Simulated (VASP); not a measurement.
Wanted: the native input for a VASP 6.6.1 run.

```yaml
Task: single point
Functional: r2SCAN
Potentials_or_basis: VASP PAW PBE potentials, release 64 (Ba_sv, B, Sb)
Cutoff: 520 eV
k_mesh: 6 × 6 × 6
Occupations: fermi-dirac, width 0.1 eV
Spin: no spin polarisation
Dipole_correction: no
Further_INCAR_settings: ALGO = Normal; EDIFF = 1e-07; NBANDS = 36
```

Ba4BSb2:

```xyz
7
Lattice="0.0000 5.1656 0.0000 5.1656 0.0000 0.0000 2.5828 2.5828 -9.0004" Properties=species:S:1:pos:R:3 pbc="T T T"
Ba    2.5828    2.5828   -3.1765
Ba    5.1656    5.1656   -5.8238
Ba    0.0000    2.5828    0.0000
Ba    2.5828    0.0000    0.0000
B     2.5828    2.5828    0.0000
Sb    2.5828    2.5828   -6.5448
Sb    5.1656    5.1656   -2.4556
```

The input as run:

POSCAR

```
Ba4BSb2
1.0
    0.0000000000      5.1655974506      0.0000001447
    5.1655974506      0.0000000000      0.0000001447
    2.5827989774      2.5827989774     -9.0003551082
Ba B Sb
4 1 2
Direct
    0.3235332227      0.3235332227      0.3529335545
    0.6764667773      0.6764667773      0.6470664455
    0.5000000000      0.0000000000      0.0000000000
    0.0000000000      0.5000000000      0.0000000000
    0.5000000000      0.5000000000      0.0000000000
    0.1364164308      0.1364164308      0.7271671385
    0.8635835692      0.8635835692      0.2728328615
```

INCAR.step1

```
  PREC = Accurate
  ENCUT = 520
  ISMEAR = -1
  SIGMA = 0.1
  LREAL = F
  LASPH = T
  NELM = 80
  NBANDS = 36
  GGA = PE
  ALGO = Normal
  EDIFF = 1E-4
  LWAVE = T
  LCHARG = F
```

INCAR.step2

```
  PREC = Accurate
  ENCUT = 520
  EDIFF = 1E-7
  ISMEAR = -1
  SIGMA = 0.1
  LREAL = F
  LASPH = T
  NELM = 80
  ALGO = Normal
  ISIF = 2
  LWAVE = F
  LCHARG = F
  METAGGA = R2SCAN
  LMIXTAU = T
  NBANDS = 36
  ISTART = 1
```

KPOINTS

```
regular mesh
0
Gamma
  6 6 6
```

Potentials or basis: VASP PAW PBE potentials, release 64 (Ba_sv, B, Sb).

The run is started by

```bash
$ cat potpaw_PBE.64/Ba_sv/POTCAR potpaw_PBE.64/B/POTCAR potpaw_PBE.64/Sb/POTCAR > POTCAR
$ cp INCAR.step1 INCAR
$ mpirun -np 1 vasp_std > vasp.out
$ cp INCAR.step2 INCAR
$ mpirun -np 1 vasp_std > vasp.out
```

It gave:

| Property | Result |
| --- | --- |
| Pressure | 5.8 GPa |
| Largest force | 0.017 eV/Å |
| Band gap on the k mesh | zero (an odd number of electrons rules out a gap without spin polarisation) |

Caveat: the cell stands under pressure; the PAW data sets were made with another functional, which shifts forces and pressure a little; spin-orbit coupling is left out, which moves the levels of the heavy elements; an odd number of electrons without spin polarisation forces a metal; a magnetic or distorted state may lie lower.

Wall time 18 min on 1 thread of Intel Xeon 8481C (shared host), peak memory 0.53 GiB.
